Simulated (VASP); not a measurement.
# BaTiO3 (P1) in VASP: single point with r2SCAN+U

Aim: the single point of BaTiO3 with r2SCAN+U.

All numbers are computed with VASP 6.6.1; they aren't measurements. Logs are shortened: lines on timing, memory, paths and dates and some standing lists are left out, and cuts for length are marked.

## 1. The cell of the first run

The typed cell holds 10 atoms: a = 4.007 Å, b = 4.007 Å, c = 8.015 Å, α = 90.00°, β = 90.00°, γ = 90.00°.

## 2. Single point, r2SCAN+U

Input file POSCAR:

```
BaTiO3
1.0
    4.0073000000      0.0000000000      0.0000000000
    0.0000000000      4.0073000000      0.0000000000
    0.0000000000      0.0000000000      8.0146000000
Ba Ti O
2 2 6
Direct
    0.5774118300      0.5950023200      0.2399217200
    0.5133239400      0.4560751000      0.7636477900
    0.0354144600      0.9982134600      0.0132376500
    0.9499882200      0.9711686500      0.5185272300
    0.5690732100      0.9256262100      0.9797733700
    0.4293289800      0.9665517700      0.5005258200
    0.9689020100      0.5955733500      0.9841481100
    0.9541317500      0.4628596100      0.5236707700
    0.9618464100      0.0102451400      0.2239939200
    0.0405791900      0.0186844000      0.7525536100
```

Input file INCAR.step1:

```
SYSTEM = BaTiO3
PREC = Accurate ; ENCUT = 660
ISMEAR = -1 ; SIGMA = 0.05
LREAL = .False. ; LASPH = .True.
NELM = 200 ; LMAXMIX = 4
LDAU = .True. ; LDAUTYPE = 2
LDAUL = -1 2 -1 ; LDAUU = 0 1 0
LDAUJ = 0 0 0 ; NBANDS = 51
GGA = PE ; ALGO = Normal
EDIFF = 1E-5 ; LWAVE = .True.
LCHARG = .False. ; GGA_COMPAT = .False.
KPAR = 4
```

Input file INCAR.step2:

```
SYSTEM = BaTiO3
PREC = Accurate ; ENCUT = 660
EDIFF = 1E-6 ; ISMEAR = -1
SIGMA = 0.05 ; LREAL = .False.
LASPH = .True. ; NELM = 200
ALGO = Normal ; ISIF = 2
LWAVE = .False. ; LCHARG = .False.
LMAXMIX = 4 ; LDAU = .True.
LDAUTYPE = 2 ; LDAUL = -1 2 -1
LDAUU = 0 1 0 ; LDAUJ = 0 0 0
LDAUPRINT = 1 ; METAGGA = R2SCAN
LMIXTAU = .True. ; NBANDS = 51
ISTART = 1 ; GGA_COMPAT = .False.
KPAR = 4
```

Input file KPOINTS:

```
Automatic mesh
0
Gamma
  7 7 4
  0 0 0
```

Potentials or basis: VASP PAW PBE potentials, release 64 (Ba_sv, Ti_sv, O).

Started as:

```console
$ cat potpaw_PBE.64/Ba_sv/POTCAR potpaw_PBE.64/Ti_sv/POTCAR potpaw_PBE.64/O/POTCAR > POTCAR
$ cp INCAR.step1 INCAR
$ mpirun -np 4 vasp_std > vasp.out
$ cp INCAR.step2 INCAR
$ mpirun -np 4 vasp_std > vasp.out
```

OUTCAR:

```text
SYSTEM = BaTiO3
   PREC = Accurate
   ENCUT = 660
   EDIFF = 1E-6
   ISMEAR = -1
   LREAL = .False.
   LASPH = .True.
   NELM = 200
   ISIF = 2
   METAGGA = R2SCAN
   ISTART = 1

 ion  position               nearest neighbor table
   1  0.577  0.595  0.240-   9 2.27   5 2.47   7 2.58   6 2.63   8 2.78   9 2.81   9 2.98   3 3.05
                             4 3.08   7 3.19   3 3.26   6 3.33   3 3.52   4 3.67   4 3.69   3 3.71
   2  0.513  0.456  0.764-   5 2.57  10 2.58   7 2.60   8 2.61  10 2.75   5 2.75   7 2.86   6 2.90
                            10 2.95   8 2.95   6 2.96  10 3.09   4 3.27   3 3.32   4 3.34   3 3.43
   3  0.035  0.998  0.013-   7 1.65   9 1.72   5 1.91  10 2.09   5 2.17   7 2.42   1 3.05   1 3.26
                             2 3.32   2 3.43   1 3.52   2 3.52   2 3.62   1 3.71
   4  0.950  0.971  0.519-  10 1.92   6 1.93   8 1.97   8 2.04   6 2.09   9 2.37   1 3.08   2 3.27
                             2 3.34   2 3.57   2 3.64   1 3.67   1 3.69
   5  0.569  0.926  0.980-   3 1.91   3 2.17   1 2.47   2 2.57   2 2.75
   6  0.429  0.967  0.501-   4 1.93   4 2.09   1 2.63   2 2.90   2 2.96   1 3.33
   7  0.969  0.596  0.984-   3 1.65   3 2.42   1 2.58   2 2.60   2 2.86   1 3.19
   8  0.954  0.463  0.524-   4 1.97   4 2.04   2 2.61   1 2.78   2 2.95
   9  0.962  0.010  0.224-   3 1.72   1 2.27   4 2.37   1 2.81   1 2.98
  10  0.041  0.019  0.753-   4 1.92   3 2.09   2 2.58   2 2.75   2 2.95   2 3.09

  LATTYP: Found a simple tetragonal cell.
 ALAT       =     4.0073000000
 C/A-ratio  =     2.0000000000

  Lattice vectors:

 A1 = (   4.0073000000,   0.0000000000,   0.0000000000)
 A2 = (   0.0000000000,   4.0073000000,   0.0000000000)
 A3 = (   0.0000000000,   0.0000000000,   8.0146000000)

Analysis of symmetry for initial positions (statically):
=====================================================================
 Subroutine PRICEL returns:
 Original cell was already a primitive cell.

 Routine SETGRP: Setting up the symmetry group for a
 simple tetragonal supercell.

 Subroutine GETGRP returns: Found  1 space group operations
 (whereof  1 operations were pure point group operations)
 out of a pool of 16 trial point group operations.

The static configuration has the point symmetry C_1 .

Analysis of symmetry for dynamics (positions and initial velocities):
=====================================================================
 Subroutine PRICEL returns:
 Original cell was already a primitive cell.

 Routine SETGRP: Setting up the symmetry group for a
 simple tetragonal supercell.

 Subroutine GETGRP returns: Found  1 space group operations
 (whereof  1 operations were pure point group operations)
 out of a pool of 16 trial point group operations.

The dynamic configuration has the point symmetry C_1 .

 Subroutine INISYM returns: Found  1 space group operations
 (whereof  1 operations are pure point group operations),
 and found     1 'primitive' translations

----------------------------------------------------------------------------------------

                                     Primitive cell

  volume of cell :     128.7021

  direct lattice vectors                    reciprocal lattice vectors
     4.007300000  0.000000000  0.000000000     0.249544581  0.000000000  0.000000000
     0.000000000  4.007300000  0.000000000     0.000000000  0.249544581  0.000000000
     0.000000000  0.000000000  8.014600000     0.000000000  0.000000000  0.124772291

  length of vectors
     4.007300000  4.007300000  8.014600000     0.249544581  0.249544581  0.124772291

  position of ions in fractional coordinates (direct lattice)
     0.577411830  0.595002320  0.239921720
     0.513323940  0.456075100  0.763647790
     0.035414460  0.998213460  0.013237650
     0.949988220  0.971168650  0.518527230
     0.569073210  0.925626210  0.979773370
     0.429328980  0.966551770  0.500525820
     0.968902010  0.595573350  0.984148110
     0.954131750  0.462859610  0.523670770
     0.961846410  0.010245140  0.223993920
     0.040579190  0.018684400  0.752553610

  ion indices of the primitive-cell ions
   primitive index   ion index
                 1           1
                 2           2
                 3           3
                 4           4
[... 103 lines left out ...]
 LDA+U is selected, type is set to LDAUTYPE =  2
   angular momentum for each species LDAUL =    -1    2   -1
   U (eV)           for each species LDAUU =   0.0  1.0  0.0
   J (eV)           for each species LDAUJ =   0.0  0.0  0.0
   METAGGA = R2SCAN    functional components
   LHFCALC =     F    Hartree Fock is set to
   AEXX    =    0.0000 exact exchange contribution
   IVDW    =     0    specifies the selected vdW correction
   LEPSILON=     F    determine dielectric tensor
   LRPA    =     F    only Hartree local field effects (RPA)
 non-spin polarized calculation
  energy-cutoff  :      660.00
  volume of cell :      128.70
 maximum number of plane-waves:      5013
 NGX is ok and might be reduce to    36

atom =   3  type =  2  l = 2

 onsite density matrix

spin component  1

  0.1304  0.0017 -0.0255  0.0021 -0.0312
  0.0017  0.1670 -0.0082  0.0094 -0.0344
 -0.0255 -0.0082  0.3009 -0.0343  0.0349
  0.0021  0.0094 -0.0343  0.1390  0.0068
 -0.0312 -0.0344  0.0349  0.0068  0.3004

spin component  2

  0.1304  0.0017 -0.0255  0.0021 -0.0312
  0.0017  0.1670 -0.0082  0.0094 -0.0344
 -0.0255 -0.0082  0.3009 -0.0343  0.0349
  0.0021  0.0094 -0.0343  0.1390  0.0068
 -0.0312 -0.0344  0.0349  0.0068  0.3004

 occupancies and eigenvectors

  o =  0.1222  v =  0.9661  0.1360  0.0928 -0.0831  0.1806  0.0000  0.0000  0.0000  0.0000  0.0000      0.0000  0.0000  0.0000  0.0000  0.0000  0.0000  0.0000  0.0000  0.0000  0.0000
  o =  0.1222  v =  0.0000  0.0000  0.0000  0.0000  0.0000  0.9661  0.1360  0.0928 -0.0831  0.1806      0.0000  0.0000  0.0000  0.0000  0.0000  0.0000  0.0000  0.0000  0.0000  0.0000
  o =  0.1278  v = -0.1199  0.2814 -0.2097 -0.9218  0.1132  0.0000  0.0000  0.0000  0.0000  0.0000      0.0000  0.0000  0.0000  0.0000  0.0000  0.0000  0.0000  0.0000  0.0000  0.0000
  o =  0.1278  v =  0.0000  0.0000  0.0000  0.0000  0.0000 -0.1199  0.2814 -0.2097 -0.9218  0.1132      0.0000  0.0000  0.0000  0.0000  0.0000  0.0000  0.0000  0.0000  0.0000  0.0000
  o =  0.1631  v = -0.1411  0.9240  0.0624  0.3069  0.1681  0.0000  0.0000  0.0000  0.0000  0.0000      0.0000  0.0000  0.0000  0.0000  0.0000  0.0000  0.0000  0.0000  0.0000  0.0000
  o =  0.1631  v =  0.0000  0.0000  0.0000  0.0000  0.0000 -0.1411  0.9240  0.0624  0.3069  0.1681      0.0000  0.0000  0.0000  0.0000  0.0000  0.0000  0.0000  0.0000  0.0000  0.0000
  o =  0.2746  v =  0.0210  0.1447  0.6980 -0.1999 -0.6719  0.0000  0.0000  0.0000  0.0000  0.0000      0.0000  0.0000  0.0000  0.0000  0.0000  0.0000  0.0000  0.0000  0.0000  0.0000
  o =  0.2746  v =  0.0000  0.0000  0.0000  0.0000  0.0000  0.0210  0.1447  0.6980 -0.1999 -0.6719      0.0000  0.0000  0.0000  0.0000  0.0000  0.0000  0.0000  0.0000  0.0000  0.0000
  o =  0.3501  v =  0.0000  0.0000  0.0000  0.0000  0.0000  0.1786  0.1662 -0.6755  0.0966 -0.6891      0.0000  0.0000  0.0000  0.0000  0.0000  0.0000  0.0000  0.0000  0.0000  0.0000
  o =  0.3501  v =  0.1786  0.1662 -0.6755  0.0966 -0.6891  0.0000  0.0000  0.0000  0.0000  0.0000      0.0000  0.0000  0.0000  0.0000  0.0000  0.0000  0.0000  0.0000  0.0000  0.0000

atom =   4  type =  2  l = 2

 onsite density matrix

spin component  1

  0.1159  0.0029  0.0011  0.0061 -0.0006
  0.0029  0.1167  0.0142  0.0063  0.0002
  0.0011  0.0142  0.2304  0.0242  0.0013
  0.0061  0.0063  0.0242  0.1264 -0.0060
 -0.0006  0.0002  0.0013 -0.0060  0.2431

spin component  2

  0.1159  0.0029  0.0011  0.0061 -0.0006
  0.0029  0.1167  0.0142  0.0063  0.0002
  0.0011  0.0142  0.2304  0.0242  0.0013
  0.0061  0.0063  0.0242  0.1264 -0.0060
 -0.0006  0.0002  0.0013 -0.0060  0.2431

 occupancies and eigenvectors

  o =  0.1120  v =  0.8458 -0.3006  0.1151 -0.4252 -0.0163  0.0000  0.0000  0.0000  0.0000  0.0000      0.0000  0.0000  0.0000  0.0000  0.0000  0.0000  0.0000  0.0000  0.0000  0.0000
  o =  0.1120  v =  0.0000  0.0000  0.0000  0.0000  0.0000  0.8458 -0.3006  0.1151 -0.4252 -0.0163      0.0000  0.0000  0.0000  0.0000  0.0000  0.0000  0.0000  0.0000  0.0000  0.0000
  o =  0.1135  v =  0.0845  0.8838 -0.0128 -0.4594 -0.0224  0.0000  0.0000  0.0000  0.0000  0.0000      0.0000  0.0000  0.0000  0.0000  0.0000  0.0000  0.0000  0.0000  0.0000  0.0000
  o =  0.1135  v =  0.0000  0.0000  0.0000  0.0000  0.0000  0.0845  0.8838 -0.0128 -0.4594 -0.0224      0.0000  0.0000  0.0000  0.0000  0.0000  0.0000  0.0000  0.0000  0.0000  0.0000
  o =  0.1259  v = -0.5263 -0.3359  0.2244 -0.7470 -0.0430  0.0000  0.0000  0.0000  0.0000  0.0000      0.0000  0.0000  0.0000  0.0000  0.0000  0.0000  0.0000  0.0000  0.0000  0.0000
  o =  0.1259  v =  0.0000  0.0000  0.0000  0.0000  0.0000 -0.5263 -0.3359  0.2244 -0.7470 -0.0430      0.0000  0.0000  0.0000  0.0000  0.0000  0.0000  0.0000  0.0000  0.0000  0.0000
  o =  0.2377  v =  0.0226  0.1253  0.9676  0.2179  0.0084  0.0000  0.0000  0.0000  0.0000  0.0000      0.0000  0.0000  0.0000  0.0000  0.0000  0.0000  0.0000  0.0000  0.0000  0.0000
  o =  0.2377  v =  0.0000  0.0000  0.0000  0.0000  0.0000  0.0226  0.1253  0.9676  0.2179  0.0084      0.0000  0.0000  0.0000  0.0000  0.0000  0.0000  0.0000  0.0000  0.0000  0.0000
  o =  0.2434  v =  0.0000  0.0000  0.0000  0.0000  0.0000 -0.0071 -0.0006  0.0031 -0.0513  0.9987      0.0000  0.0000  0.0000  0.0000  0.0000  0.0000  0.0000  0.0000  0.0000  0.0000
  o =  0.2434  v = -0.0071 -0.0006  0.0031 -0.0513  0.9987  0.0000  0.0000  0.0000  0.0000  0.0000      0.0000  0.0000  0.0000  0.0000  0.0000  0.0000  0.0000  0.0000  0.0000  0.0000

 number of electron      79.9999999 magnetization

 Free energy of the ion-electron system (eV)
  ---------------------------------------------------
  ext. energy  EPLUGINS =         0.00000000
  ---------------------------------------------------
  free energy    TOTEN  =      -142.00781793 eV

  energy without entropy =     -142.00781793  energy(sigma->0) =     -142.00781793

 E-fermi :   5.0605     XC(G=0): -11.8004

 val. band max:        4.0832901823   @ k =   0.0000   0.0000   0.0000
 cond. band min:       5.9897962812   @ k =   0.0000   0.0000   0.0000
 fundamental gap:      1.9065060989
 Fermi energy:         5.0605352221

 k-point     1 :       0.0000    0.0000    0.0000
  band No.  band energies     occupation
      1     -55.6137      2.00000
      2     -54.6885      2.00000
      3     -30.8464      2.00000
      4     -30.7452      2.00000
      5     -30.7319      2.00000
      6     -30.3058      2.00000
[... 1285 lines left out ...]
     50      11.1187      0.00000
     51      11.4137      0.00000

 [... further k-points ...]

------------------------ aborting loop because EDIFF is reached ----------------------------------------

  FORCE on cell =-STRESS in cart. coord.  units (eV):
  Direction    XX          YY          ZZ          XY          YZ          ZX
  --------------------------------------------------------------------------------------
  -------------------------------------------------------------------------------------
  Total       11.9341977     17.2377188     17.1370577      1.8195252     -0.7953845     -3.1071385
  in kB      148.5655945    214.5876918    213.3345890     22.6507767     -9.9015262    -38.6799259
  external PRESSURE =     192.1626251 kB  Pullay stress =       0.0000000 kB

 VOLUME and BASIS-vectors are now :
 -----------------------------------------------------------------------------
  energy-cutoff  :      660.00
  volume of cell :      128.70
      direct lattice vectors                 reciprocal lattice vectors
     4.007300000  0.000000000  0.000000000     0.249544581  0.000000000  0.000000000
     0.000000000  4.007300000  0.000000000     0.000000000  0.249544581  0.000000000
     0.000000000  0.000000000  8.014600000     0.000000000  0.000000000  0.124772291

 POSITION                                       TOTAL-FORCE (eV/Angst)
 -----------------------------------------------------------------------------------
      2.31386      2.38435      1.92288        -3.432775     -4.098165      1.109538
      2.05704      1.82763      6.12033        -0.793811      0.659529     -0.804303
      0.14192      4.00014      0.10609         1.437959      3.139158     -4.923252
      3.80689      3.89176      4.15579         2.136495      0.982723      2.353746
      2.28045      3.70926      7.85249        -4.672082      4.397468      0.347064
      1.72045      3.87326      4.01151         1.700267      0.022496     -0.578133
      3.88268      2.38664      7.88755         3.237302     -8.010691      0.590076
      3.82349      1.85482      4.19701        -0.295371      1.074908     -1.504636
      3.85441      0.04106      1.79522         2.026417      2.269307      4.965551
      0.16261      0.07487      6.03142        -1.344400     -0.436733     -1.555650
 -----------------------------------------------------------------------------------
    total drift:                               -0.006575     -0.020555     -0.002380

  FREE ENERGIE OF THE ION-ELECTRON SYSTEM (eV)
  ---------------------------------------------------
  free  energy   TOTEN  =      -142.0078179296 eV

  energy  without entropy=     -142.0078179290  energy(sigma->0) =     -142.00781793
```

It took 21 min on 4 MPI ranks of Oxide Virtual Turin-like, shared host; peak memory 0.84 GiB.

Results:

```
Free energy            : -142.0078 eV
Pressure               : 19.2 GPa
Largest force          : 8.660 eV/Å
Band gap on the k mesh : 1.91 eV
```

Forces in eV/Å, atoms in the order of the input:
```
Ba  -3.433 -4.098  1.110
Ba  -0.794  0.660 -0.804
Ti   1.438  3.139 -4.923
Ti   2.136  0.983  2.354
O   -4.672  4.397  0.347
O    1.700  0.022 -0.578
O    3.237 -8.011  0.590
O   -0.295  1.075 -1.505
O    2.026  2.269  4.966
O   -1.344 -0.437 -1.556
```

Stress tensor (GPa, compression positive):
```
14.86  2.27 -3.87
 2.27 21.46 -0.99
-3.87 -0.99 21.33
```

Eigenvalues of the final occupation matrices:
```csv
site,spin,trace,eigenvalues
site 3 d,1,1.04,0.12 0.13 0.16 0.27 0.35
site 3 d,2,1.04,0.12 0.13 0.16 0.27 0.35
site 4 d,1,0.83,0.11 0.11 0.13 0.24 0.24
site 4 d,2,0.83,0.11 0.11 0.13 0.24 0.24
```

Caveat: the stress differs along the axes, from 15 to 21 GPa; the PAW data sets were made with another functional, which shifts forces and pressure a little; spin-orbit coupling is left out, which moves the levels of the heavy elements. A k mesh can miss the band edges.
